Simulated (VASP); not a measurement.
# C20S in VASP: single point with PBE

Aim: the single point of C20S with PBE.

All numbers are computed with VASP 6.6.1; they aren't measurements. Logs are shortened: lines on timing, memory, paths and dates and some standing lists are left out, and cuts for length are marked.

## (1) The cell of the first run

The cell holds a slab with vacuum, 21 atoms: a = 5.051 Å, b = 3.572 Å, c = 20.379 Å, α = 90.00°, β = 90.00°, γ = 90.00°.

## (2) Single point, PBE, collinear spin

Contents of INCAR:

```
  PREC = Accurate
  ENCUT = 520
  EDIFF = 1E-6
  ISMEAR = 0
  SIGMA = 0.05
  LREAL = Auto
  LASPH = True
  NELM = 150
  ALGO = Normal
  ISIF = 2
  LWAVE = False
  LCHARG = False
  ISPIN = 2
  MAGMOM = 0 0 0 0 0 0 0 0 0 0 0 0 0 0 0 0 0 0 0 0 2
  LORBIT = 11
  LDIPOL = True
  IDIPOL = 3
  DIPOL = 0.5 0.5 0.328
  GGA = PE
  NBANDS = 63
  KPAR = 4
```

Contents of KPOINTS:

```
regular mesh
0
Gamma
  5 8 1
```

Contents of POSCAR:

```
C20S
1.0
    5.0509324483      0.0000000000      0.0000000000
    0.0000000000      3.5715485855      0.0000000000
    0.0000000000      0.0000000000     20.3790411838
C S
20 1
Direct
    0.2500000000      0.0000000000      0.1962800882
    0.7500000000      0.0000000000      0.1962800882
    0.0000000000      0.2500000000      0.1962800882
    0.5000000000      0.2500000000      0.1962800882
    0.0000000000      0.5000000000      0.2582424298
    0.5000000000      0.5000000000      0.2582424298
    0.2500000000      0.7500000000      0.2582424298
    0.7500000000      0.7500000000      0.2582424298
    0.2500000000      0.0024640196      0.3199149154
    0.7500000000      0.0024640196      0.3199149154
    0.0000000000      0.2475359804      0.3199149154
    0.5000000000      0.2475359804      0.3199149154
    0.0000000000      0.5097084332      0.3835991953
    0.5000000000      0.5097084332      0.3835991953
    0.2500000000      0.7402915668      0.3835991953
    0.7500000000      0.7402915668      0.3835991953
    0.2500000000      0.0294931910      0.4356947466
    0.7500000000      0.0294931910      0.4356947466
    0.0000000000      0.2205068090      0.4356947466
    0.5000000000      0.2205068090      0.4356947466
    0.3750000000      0.2794931910      0.5196327275
```

Potentials or basis: VASP PAW PBE potentials, release 64 (C, S).

On the command line:

```bash
$ cat potpaw_PBE.64/C/POTCAR potpaw_PBE.64/S/POTCAR > POTCAR
$ mpirun -np 4 vasp_std > vasp.out
```

OUTCAR:

```text
PREC = Accurate
   ENCUT = 520
   EDIFF = 1E-6
   ISMEAR = 0
   LREAL = Auto
   LASPH = True
   NELM = 150
   ISIF = 2
   ISPIN = 2
   LORBIT = 11
   GGA = PE

 ion  position               nearest neighbor table
   1  0.250  0.000  0.196-   7 1.55   4 1.55   3 1.55
   2  0.750  0.000  0.196-   8 1.55   4 1.55   3 1.55
   3  0.000  0.250  0.196-   5 1.55   2 1.55   1 1.55
   4  0.500  0.250  0.196-   6 1.55   2 1.55   1 1.55
   5  0.000  0.500  0.258-   3 1.55   7 1.55   8 1.55  11 1.55
   6  0.500  0.500  0.258-   4 1.55   7 1.55   8 1.55  12 1.55
   7  0.250  0.750  0.258-   1 1.55   5 1.55   6 1.55   9 1.55
   8  0.750  0.750  0.258-   2 1.55   5 1.55   6 1.55  10 1.55
   9  0.250  0.002  0.320-  11 1.54  12 1.54   7 1.55  15 1.60
  10  0.750  0.002  0.320-  11 1.54  12 1.54   8 1.55  16 1.60
  11  0.000  0.248  0.320-   9 1.54  10 1.54   5 1.55  13 1.60
  12  0.500  0.248  0.320-   9 1.54  10 1.54   6 1.55  14 1.60
  13  0.000  0.510  0.384-  19 1.48  16 1.51  15 1.51  11 1.60
  14  0.500  0.510  0.384-  20 1.48  16 1.51  15 1.51  12 1.60
  15  0.250  0.740  0.384-  17 1.48  14 1.51  13 1.51   9 1.60
  16  0.750  0.740  0.384-  18 1.48  14 1.51  13 1.51  10 1.60
  17  0.250  0.029  0.436-  19 1.44  20 1.44  15 1.48  21 2.03
  18  0.750  0.029  0.436-  19 1.44  20 1.44  16 1.48
  19  0.000  0.221  0.436-  17 1.44  18 1.44  13 1.48
  20  0.500  0.221  0.436-  17 1.44  18 1.44  14 1.48  21 1.84
  21  0.375  0.279  0.520-  20 1.84  17 2.03

  LATTYP: Found a simple orthorhombic cell.
 ALAT       =     3.5715485855
 B/A-ratio  =     1.4142135624
 C/A-ratio  =     5.7059397894

  Lattice vectors:

 A1 = (   0.0000000000,  -3.5715485855,   0.0000000000)
 A2 = (   5.0509324483,   0.0000000000,   0.0000000000)
 A3 = (   0.0000000000,   0.0000000000,  20.3790411838)

Analysis of symmetry for initial positions (statically):
=====================================================================
 Subroutine PRICEL returns:
 Original cell was already a primitive cell.

 Routine SETGRP: Setting up the symmetry group for a
 simple orthorhombic supercell.

 Subroutine GETGRP returns: Found  1 space group operations
 (whereof  1 operations were pure point group operations)
 out of a pool of  8 trial point group operations.

The static configuration has the point symmetry C_1 .

Analysis of symmetry for dynamics (positions and initial velocities):
[... 209 lines left out ...]
  ---------------------------------------------------
  free energy    TOTEN  =      -172.33610927 eV

  energy without entropy =     -172.33134558  energy(sigma->0) =     -172.33372743

 E-fermi :  -0.1444     XC(G=0):  -5.5467

 val. band max:       -0.1674470978   @ k =   0.0000   0.0000   0.0000
 cond. band min:      -0.1443430410   @ k =   0.0000   0.3750   0.0000
 fundamental gap:      0.0231040568
 Fermi energy:        -0.1444428937

 spin component 1

 k-point     1 :       0.0000    0.0000    0.0000
  band No.  band energies     occupation
      1     -21.8702      1.00000
      2     -20.0542      1.00000
      3     -17.7669      1.00000
      4     -17.4242      1.00000
      5     -17.1665      1.00000
      6     -15.8363      1.00000
[... 1207 lines left out ...]
     54       7.5562      0.00000
     55       7.7802      0.00000
 Fermi energy:        -0.1444428937

 spin component 2

 k-point     1 :       0.0000    0.0000    0.0000
  band No.  band energies     occupation
      1     -21.8702      1.00000
      2     -20.0569      1.00000
      3     -17.7723      1.00000
      4     -17.4237      1.00000
      5     -17.1589      1.00000
      6     -15.8650      1.00000
[... 1207 lines left out ...]
     54       7.5558      0.00000
     55       7.7798      0.00000
 [bands above 55 left out]

------------------------ aborting loop because EDIFF is reached ----------------------------------------

 vacuum level on the upper side and lower side of the slab       (xc-potential included)        -0.718         0.447

  FORCE on cell =-STRESS in cart. coord.  units (eV):
  Direction    XX          YY          ZZ          XY          YZ          ZX
  --------------------------------------------------------------------------------------
  -------------------------------------------------------------------------------------
  Total       -5.0758624     12.2312545     -3.4765168     -1.0691980     -1.2411433     -0.6782601
  in kB      -22.1211932     53.3052171    -15.1510609     -4.6596880     -5.4090455     -2.9559358
  external PRESSURE =       5.3443210 kB  Pullay stress =       0.0000000 kB

 VOLUME and BASIS-vectors are now :
 -----------------------------------------------------------------------------
  energy-cutoff  :      520.00
  volume of cell :      367.63
      direct lattice vectors                 reciprocal lattice vectors
     5.050932448  0.000000000  0.000000000     0.197983246  0.000000000  0.000000000
     0.000000000  3.571548585  0.000000000     0.000000000  0.279990591  0.000000000
     0.000000000  0.000000000 20.379041184     0.000000000  0.000000000  0.049070022

 POSITION                                       TOTAL-FORCE (eV/Angst)
 -----------------------------------------------------------------------------------
      1.26273      0.00000      4.00000        -0.183389      4.300424      1.156537
      3.78820      0.00000      4.00000        -0.229524      4.336583      1.195802
      0.00000      0.89289      4.00000         0.219893     -4.214886      1.065154
      2.52547      0.89289      4.00000         0.194030     -4.400215      1.095507
      0.00000      1.78577      5.26273         0.018041      0.945358     -1.089268
      2.52547      1.78577      5.26273         0.002654      0.926234     -1.188522
[... 13 lines left out ...]
      2.52547      0.78755      8.87904        -0.237666      3.065170      1.374713
      1.89410      0.99822     10.58962        -0.213395     -0.757903     -0.066670
 -----------------------------------------------------------------------------------
    total drift:                               -0.000223     -0.001656     -0.023436

  FREE ENERGIE OF THE ION-ELECTRON SYSTEM (eV)
  ---------------------------------------------------
  free  energy   TOTEN  =      -172.3361092671 eV

  energy  without entropy=     -172.3313455843  energy(sigma->0) =     -172.33372743

 vacuum level on the upper side and lower side of the slab         4.631         5.828

 total charge

# of ion       s       p       d       tot
------------------------------------------
    1        0.837   1.575   0.000   2.412
    2        0.839   1.573   0.000   2.411
    3        0.837   1.574   0.000   2.410
    4        0.835   1.576   0.000   2.412
    5        0.834   1.704   0.000   2.538
    6        0.833   1.705   0.000   2.538
[... 13 lines left out ...]
   20        0.853   1.807   0.000   2.660
   21        1.385   2.238   0.000   3.623
--------------------------------------------------
tot         18.182  36.371   0.000  54.554

 magnetization (x)

# of ion       s       p       d       tot
------------------------------------------
    1        0.000   0.002   0.000   0.002
    2       -0.002  -0.012   0.000  -0.014
    3        0.019   0.122   0.000   0.141
    4       -0.023  -0.143   0.000  -0.165
    5       -0.003  -0.012   0.000  -0.015
    6        0.002   0.010   0.000   0.012
[... 13 lines left out ...]
   20       -0.000  -0.000   0.000  -0.001
   21        0.000   0.002   0.000   0.002
--------------------------------------------------
tot         -0.006  -0.026   0.000  -0.032
```

stdout:

```text
POSCAR found type information on POSCAR C S
 POSCAR found :  2 types and      21 ions
 scaLAPACK will be used
 LDA part: xc-table for (Slater+PW92), standard interpolation
 POSCAR, INCAR and KPOINTS ok, starting setup
 FFT: planning ... GRIDC
 FFT: planning ... GRID_SOFT
 FFT: planning ... GRID
 WAVECAR not read
 entering main loop
```

Run time: 16 min. Hardware: 4 MPI ranks of Intel Xeon Platinum 8259CL at 2.50GHz (Skylake/Cascade Lake), shared host; peak memory 0.95 GiB.

What came out:

* Free energy: -172.3361 eV
* Largest force: 4.539 eV/Å
* Net moment: -0.06 μB per cell
* Site moments: C +0.00, -0.01, +0.14, -0.17, +0.01, -0.00 (each value once); S +0.00 μB
* Valence electrons inside the program's atomic spheres: C 2.41, 2.54, 2.55, 2.56, 2.60, 2.62, 2.61, 2.66 (each value once); S 3.62

Forces on the atoms (eV/Å):
```
C   -0.183  4.300  1.157
C   -0.230  4.337  1.196
C    0.220 -4.215  1.065
C    0.194 -4.400  1.096
C    0.018  0.945 -1.089
C    0.003  0.926 -1.189
C   -0.013 -1.035 -1.207
C   -0.005 -0.947 -1.208
C   -0.003  0.076  0.238
C    0.021 -0.146 -0.147
C   -0.037  0.055  0.018
C    0.055  0.362  0.138
C   -0.077 -0.121 -0.263
C    0.101 -0.478 -1.559
C    0.032 -0.356 -0.317
C    0.145  0.413 -0.181
C   -0.185 -1.515  0.645
C    2.509 -1.104  0.338
C   -2.114  0.595 -0.037
C   -0.238  3.065  1.375
S   -0.213 -0.758 -0.067
```

Levels at points of the mesh, in eV from the Fermi level:
Spin up:
```csv
k point,band 40,band 41,band 42,band 43,band 44,band 45,band 46,band 47
"(0.00, 0.00, 0.00)",-1.06,-0.84,-0.32,-0.28,0.04,0.95,1.41,2.64
"(0.00, 0.50, 0.00)",-1.72,-0.57,-0.52,-0.03,0.12,0.50,1.04,1.28
```
Spin down:
```csv
k point,band 41,band 42,band 43,band 44,band 45,band 46
"(0.00, 0.00, 0.00)",-0.85,-0.32,-0.23,-0.02,0.97,1.34
"(0.00, 0.50, 0.00)",-0.62,-0.46,-0.10,0.09,0.40,1.04
```
